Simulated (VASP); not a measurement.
# W (I4/mmm) in VASP: single point with PBEsol

Aim: the single point of W with PBEsol.

Program: VASP 6.6.1. These are calculated values, not measurements. Logs are shortened: lines on timing, memory, paths and dates and some standing lists are left out, and cuts for length are marked.

## Step 1: The cell of the first run

The structure is tetragonal, space group I4/mmm (No. 139). The conventional cell has a = 2.939 Å, b = 2.939 Å, c = 3.195 Å, α = 90.00°, β = 90.00°, γ = 90.00°. Within 3.5 Å of W (site symmetry 4/mmm) lie 14 W at 2.62 to 3.19 Å.

## Step 2: Single point, PBEsol (strain -0.080 along x and y, +0.000 along z)

INCAR

```
PREC     = Accurate       # precision mode
ENCUT    = 500            # plane-wave cutoff, eV
EDIFF    = 1E-6           # SCF threshold, eV
ISMEAR   = 0              # smearing method
SIGMA    = 0.15           # smearing width, eV
LREAL    = False          # projectors in reciprocal space
LASPH    = True           # aspherical terms in the spheres
NELM     = 120            # most SCF steps
ALGO     = Normal         # electronic algorithm
ISIF     = 2              # what is computed and relaxed
LWAVE    = False          # write WAVECAR
LCHARG   = False          # write CHGCAR
GGA      = PS             # functional
NBANDS   = 13             # bands
GGA_COMPAT= False
```

KPOINTS

```
regular mesh
0
Gamma
  20 20 20
```

POSCAR

```
W
1.0
   -1.4695160000      1.4695160000      1.5973000000
    1.4695160000     -1.4695160000      1.5973000000
    1.4695160000      1.4695160000     -1.5973000000
W
1
Direct
    0.0000000000      0.0000000000      0.0000000000
```

Potentials or basis: VASP PAW PBE potentials, release 64 (W_sv).

Launch:

```sh
$ cat potpaw_PBE.64/W_sv/POTCAR > POTCAR
$ mpirun -np 1 vasp_std > vasp.out
```

OUTCAR:

```text
PREC = Accurate
   ENCUT = 500
   EDIFF = 1E-6
   ISMEAR = 0
   LREAL = False
   LASPH = True
   NELM = 120
   ISIF = 2
   GGA = PS

 ion  position               nearest neighbor table
   1  0.000  0.000  0.000-

  LATTYP: Found a body centered tetragonal cell.
 ALAT       =     2.9390320000
 C/A-ratio  =     1.0869565217

  Lattice vectors:

 A1 = (  -1.4695160000,   1.4695160000,   1.5973000000)
 A2 = (   1.4695160000,  -1.4695160000,   1.5973000000)
 A3 = (   1.4695160000,   1.4695160000,  -1.5973000000)

Analysis of symmetry for initial positions (statically):
=====================================================================
 Subroutine PRICEL returns:
 Original cell was already a primitive cell.

 Routine SETGRP: Setting up the symmetry group for a
 body centered tetragonal supercell.

 Subroutine GETGRP returns: Found 16 space group operations
 (whereof 16 operations were pure point group operations)
 out of a pool of 16 trial point group operations.

The static configuration has the point symmetry D_4h.

Analysis of symmetry for dynamics (positions and initial velocities):
=====================================================================
 Subroutine PRICEL returns:
 Original cell was already a primitive cell.

 Routine SETGRP: Setting up the symmetry group for a
 body centered tetragonal supercell.

 Subroutine GETGRP returns: Found 16 space group operations
 (whereof 16 operations were pure point group operations)
 out of a pool of 16 trial point group operations.

The dynamic configuration has the point symmetry D_4h.

 Subroutine INISYM returns: Found 16 space group operations
 (whereof 16 operations are pure point group operations),
 and found     1 'primitive' translations

----------------------------------------------------------------------------------------

                                     Primitive cell

  volume of cell :      13.7973

  direct lattice vectors                    reciprocal lattice vectors
    -1.469516000  1.469516000  1.597300000     0.000000000  0.340248082  0.313028235
     1.469516000 -1.469516000  1.597300000     0.340248082  0.000000000  0.313028235
     1.469516000  1.469516000 -1.597300000     0.340248082  0.340248082  0.000000000

  length of vectors
     2.621129878  2.621129878  2.621129878     0.462336926  0.462336926  0.481183452

  position of ions in fractional coordinates (direct lattice)
     0.000000000  0.000000000  0.000000000

  ion indices of the primitive-cell ions
   primitive index   ion index
                 1           1

----------------------------------------------------------------------------------------

 KPOINTS: regular mesh

Automatic generation of k-mesh.
 Grid dimensions read from file:
 generate k-points for:   20   20   20

 Generating k-lattice:

  Cartesian coordinates                     Fractional coordinates (reciprocal lattice)
     0.000000000  0.017012404  0.015651412     0.050000000  0.000000000  0.000000000
     0.017012404  0.000000000  0.015651412     0.000000000  0.050000000  0.000000000
     0.017012404  0.017012404  0.000000000     0.000000000  0.000000000  0.050000000

  Length of vectors
     0.023116846  0.023116846  0.024059173

  Shift w.r.t. Gamma in fractional coordinates (k-lattice)
     0.000000000  0.000000000  0.000000000

 Subroutine IBZKPT returns following result:
 ===========================================

 Found    641 irreducible k-points:

 Following reciprocal coordinates:
            Coordinates               Weight
  0.000000  0.000000  0.000000      1.000000
  0.050000  0.000000 -0.000000      8.000000
  0.100000 -0.000000  0.000000      8.000000
  0.150000 -0.000000  0.000000      8.000000
  0.200000 -0.000000  0.000000      8.000000
  0.250000 -0.000000  0.000000      8.000000
[... 16 lines left out ...]
 -0.400000  0.050000 -0.000000     16.000000
 -0.350000  0.050000  0.000000     16.000000
 [... further k-points ...]
   k-points           NKPTS =    641   k-points in BZ     NKDIM =    641   number of bands    NBANDS=     13
   number of dos      NEDOS =    301   number of ions     NIONS =      1
   total plane-waves  NPLWV =   8000
   dimension x,y,z NGX =    20 NGY =   20 NGZ =   20
   dimension x,y,z NGXF=    40 NGYF=   40 NGZF=   40
   ions per type =               1
   NGX,Y,Z   is equivalent  to a cutoff of  12.69, 12.69, 12.69 a.u.
   NGXF,Y,Z  is equivalent  to a cutoff of  25.37, 25.37, 25.37 a.u.
 SYSTEM =  unknown system
   PREC   = accura    normal or accurate (medium, high low for compatibility)
   ISTART =      0    job   : 0-new  1-cont  2-samecut
   ICHARG =      2    charge: 1-file 2-atom 10-const
   ISPIN  =      1    spin polarized calculation?
   LNONCOLLINEAR =      F non collinear calculations
   LSORBIT =      F    spin-orbit coupling
   LASPH  =      T    aspherical Exc in radial PAW
   ENCUT  =  500.0 eV  36.75 Ry    6.06 a.u.   4.78  4.78  4.78*2*pi/ulx,y,z
   NELM   =    120;   NELMIN=  2; NELMDL= -5     # of ELM steps
   EDIFF  = 0.1E-05   stopping-criterion for ELM
   LREAL  =      F    real-space projection
   EDIFFG = 0.1E-04   stopping-criterion for IOM
   NSW    =      0    number of steps for IOM
   IBRION =     -1    ionic relax: 0-MD 1-quasi-New 2-CG
   NFREE  =      0    steps in history (QN), initial steepest desc. (CG)
   ISIF   =      2    stress and relaxation
   ISYM   =      2    0-nonsym 1-usesym 2-fastsym
   POTIM  = 0.5000    time-step for ionic-motion
   TEBEG  =    0.0;   TEEND  =   0.0 temperature during run
   PSTRESS=    0.0 pullay stress
   NELECT =      14.0000    total number of electrons
   NUPDOWN=      -1.0000    fix difference up-down
   EMIN   =  10.00;   EMAX   =-10.00  energy-range for DOS
   EFERMI =   0.00;   METHOD = LEGACY
   ISMEAR =     0;   SIGMA  =   0.15  broadening in eV -4-tet -1-fermi 0-gaus
   EFERMI_NEDOS =   21; number of points for ismear=-14 and -15
   IALGO  =     38    algorithm
   IMIX   =      4    mixing-type and parameters
     AMIX     =   0.40;   BMIX     =  1.00
     AMIX_MAG =   1.60;   BMIX_MAG =  1.00
  volume/ion in A,a.u.               =      13.80        93.11
  Fermi-wavevector in a.u.,A,eV,Ry     =   1.645075  3.108742 36.821080  2.706273
  Thomas-Fermi vector in A             =   2.734934
   LORBIT       =      0    0 simple, 1 ext, 2 COOP (PROOUT), +10 PAW based schemes
   GGA     = PS    functional components
   LHFCALC =     F    Hartree Fock is set to
   AEXX    =    0.0000 exact exchange contribution
   IVDW    =     0    specifies the selected vdW correction
   LEPSILON=     F    determine dielectric tensor
   LRPA    =     F    only Hartree local field effects (RPA)
 non-spin polarized calculation
 Gauss-broadening in eV      SIGMA  =   0.15
  energy-cutoff  :      500.00
  volume of cell :       13.80
 maximum number of plane-waves:       366
   NGX =  9   NGY =  9   NGZ =  9

 number of electron      13.9999997 magnetization

 Free energy of the ion-electron system (eV)
  ---------------------------------------------------
  ext. energy  EPLUGINS =         0.00000000
  ---------------------------------------------------
  free energy    TOTEN  =       -13.42476368 eV

  energy without entropy =      -13.41946911  energy(sigma->0) =      -13.42211640

 E-fermi :  13.4328     XC(G=0): -14.5637

 val. band max:       13.4178111586   @ k =  -0.3000   0.3000   0.2500
 cond. band min:      13.4354122399   @ k =   0.4500   0.1000  -0.0000
 fundamental gap:      0.0176010813
 Fermi energy:        13.4328424082

 k-point     1 :       0.0000    0.0000    0.0000
  band No.  band energies     occupation
      1     -60.6066      2.00000
      2     -23.9068      2.00000
      3     -23.8907      2.00000
      4     -23.8907      2.00000
      5       2.9987      2.00000
      6      11.5629      2.00000
      7      11.5629      2.00000
      8      12.8008      2.00000
      9      15.0071      0.00000
     10      16.7135      0.00000
     11      27.1894      0.00000
     12      28.8969      0.00000
     13      28.8969      0.00000

 k-point     2 :       0.0500    0.0000   -0.0000
  band No.  band energies     occupation
      1     -60.6008      2.00000
      2     -23.9550      2.00000
      3     -23.9056      2.00000
      4     -23.8982      2.00000
      5       3.1411      2.00000
      6      11.5512      2.00000
      7      11.5974      2.00000
      8      12.8151      2.00000
      9      14.9144      0.00000
     10      16.6431      0.00000
     11      27.4630      0.00000
     12      29.1158      0.00000
     13      29.1312      0.00000

 k-point     3 :       0.1000   -0.0000    0.0000
  band No.  band energies     occupation
      1     -60.5839      2.00000
      2     -24.1137      2.00000
      3     -23.9487      2.00000
      4     -23.8995      2.00000
      5       3.5516      2.00000
      6      11.4951      2.00000
      7      11.5963      2.00000
      8      12.9766      1.99998
      9      14.7003      0.00000
     10      16.4882      0.00000
     11      28.1141      0.00000
     12      29.7542      0.00000
     13      29.8154      0.00000
[... 305 lines left out ...]
 k-point    23 :      -0.4000    0.0500   -0.0000
  band No.  band energies     occupation
      1     -60.3977      2.00000
      2     -25.6582      2.00000
      3     -24.4025      2.00000
      4     -23.9316      2.00000
      5       6.3839      2.00000
      6       9.8666      2.00000
      7      12.4320      2.00000
      8      15.0339      0.00000
      9      17.1417      0.00000
     10      18.7549      0.00000
     11      26.4758      0.00000
     12      28.2664      0.00000
     13      35.5374      0.00000

 k-point    24 :      -0.3500    0.0500    0.0000
  band No.  band energies     occupation
      1     -60.4279      2.00000
      2     -25.4260      2.00000
      3     -24.3273      2.00000
      4     -23.9322      2.00000
      5       6.3297      2.00000
      6      10.1386      2.00000
      7      11.6141      2.00000
      8      14.8309      0.00000
      9      16.8421      0.00000
     10      17.4229      0.00000
     11      27.3194      0.00000
     12      29.6656      0.00000
     13      36.3818      0.00000

 [... further k-points ...]

------------------------ aborting loop because EDIFF is reached ----------------------------------------

  FORCE on cell =-STRESS in cart. coord.  units (eV):
  Direction    XX          YY          ZZ          XY          YZ          ZX
  --------------------------------------------------------------------------------------
  -------------------------------------------------------------------------------------
  Total        5.8777501      5.8777501      2.9733478      0.0000000      0.0000000     -0.0000000
  in kB      682.5375955    682.5375955    345.2718516      0.0000000      0.0000000     -0.0000000
  external PRESSURE =     570.1156809 kB  Pullay stress =       0.0000000 kB

 VOLUME and BASIS-vectors are now :
 -----------------------------------------------------------------------------
  energy-cutoff  :      500.00
  volume of cell :       13.80
      direct lattice vectors                 reciprocal lattice vectors
    -1.469516000  1.469516000  1.597300000     0.000000000  0.340248082  0.313028235
     1.469516000 -1.469516000  1.597300000     0.340248082  0.000000000  0.313028235
     1.469516000  1.469516000 -1.597300000     0.340248082  0.340248082  0.000000000

 POSITION                                       TOTAL-FORCE (eV/Angst)
 -----------------------------------------------------------------------------------
      0.00000      0.00000      0.00000        -0.000000     -0.000000     -0.000000
 -----------------------------------------------------------------------------------
    total drift:                                0.000000     -0.000000      0.000000

  FREE ENERGIE OF THE ION-ELECTRON SYSTEM (eV)
  ---------------------------------------------------
  free  energy   TOTEN  =       -13.4247636775 eV

  energy  without entropy=      -13.4194691144  energy(sigma->0) =      -13.42211640
```

Run time: 61 s. Hardware: 1 thread of Intel Xeon 8481C, shared host; peak memory 0.21 GiB.

Results:

```yaml
Free_energy: -13.4248 eV
Pressure: 57.0 GPa
Band_gap_on_the_k_mesh: zero (bands 7 and 8 overlap by 7.20 eV)
```

Caveat: the cell differs from its parent crystal (strain -0.080 along x and y, +0.000 along z); the stress differs along the axes, from 35 to 68 GPa; the PAW data sets were made with another functional, which shifts forces and pressure a little; spin-orbit coupling is left out, which moves the levels of the heavy elements.
